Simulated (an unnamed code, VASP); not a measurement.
One calculation of Si, two programs

The input INCAR:

```
PREC     = Accurate       # precision mode
ENCUT    = 600            # plane-wave cutoff, eV
EDIFF    = 1E-6           # SCF threshold, eV
ISMEAR   = 0              # smearing method
SIGMA    = 0.1            # smearing width, eV
LREAL    = F              # projectors in reciprocal space
LASPH    = T              # aspherical terms in the spheres
NELM     = 100            # most SCF steps
ALGO     = Normal         # electronic algorithm
ISIF     = 3              # what is computed and relaxed
LWAVE    = F              # write WAVECAR
LCHARG   = F              # write CHGCAR
GGA      = PS             # functional
IBRION   = 2              # ionic algorithm
NSW      = 90             # ionic steps
EDIFFG   = -0.04          # ionic threshold
```

File KPOINTS:

```
Automatic mesh
0
Gamma
  6 6 6
```

Contents of POSCAR:

```
Si
1.0
   -2.6671166687      2.6671166687      1.4549613763
    2.6671166687     -2.6671166687      1.4549613763
    2.6671166687      2.6671166687     -1.4549613763
Si
2
Direct
    0.0000000000      0.0000000000      0.0000000000
    0.7500000000      0.2500000000      0.5000000000
```

Input for the unnamed code:

```yaml
crystal:
  lattice:
    - [-2.6671166687, 2.6671166687, 1.4549613763]
    - [2.6671166687, -2.6671166687, 1.4549613763]
    - [2.6671166687, 2.6671166687, -1.4549613763]
  atoms:
    - { symbol: Si, position: [0.0, 0.0, 0.0] }
    - { symbol: Si, position: [0.75, 0.25, 0.5] }
basis:
  ecutwfc: 420
kpoints:
  mp_grid: { grid: [6, 6, 6] }
hamiltonian:
  xc: pbesol
scf:
  occupations: { method: gaussian, width: 0.1 }
  lower_state_search: "off"
output:
  forces: true
  stress: true
  eigenvalues: true
relax:
  adjacent_minimum: "off"
  f_tol: 0.04
  max_steps: 70
  cell: { stress_tol: 0.4 }
```

Alike in both runs: task relaxation of cell and atoms; functional PBEsol; k mesh 6 × 6 × 6; occupations gaussian, width 0.1 eV; no spin polarisation.

|  | VASP | unnamed code |
| --- | --- | --- |
| version | VASP 6.6.1 | unnamed code |
| potentials or method | VASP PAW PBE potentials, release 64 (Si), cutoff 600 eV | scalar-relativistic, plane waves, PAW |
| valence electrons in the cell | 8 | 8 |

VASP gave:

```
gap on the k mesh at the Fermi level, each at its own relaxed structure (eV) : none
relaxed volume (Å³/atom)                                                     : 14.95
relaxed cell length with the largest relative difference (Å)                 : 3.666
```

Problem. What did the unnamed code give for the same quantities?

Solution. gap on the k mesh at the Fermi level, each at its own relaxed structure (eV): none; relaxed volume (Å³/atom): 14.94; relaxed cell length with the largest relative difference (Å): 3.666.

VASP's potentials were made for PBE, not for PBEsol. A gap of «none» marks a metal or a gap that the smearing closes.

The k mesh is coarse, so the values compare programs but aren't converged. Noted on VASP's run: the volume moved by over 15 %.
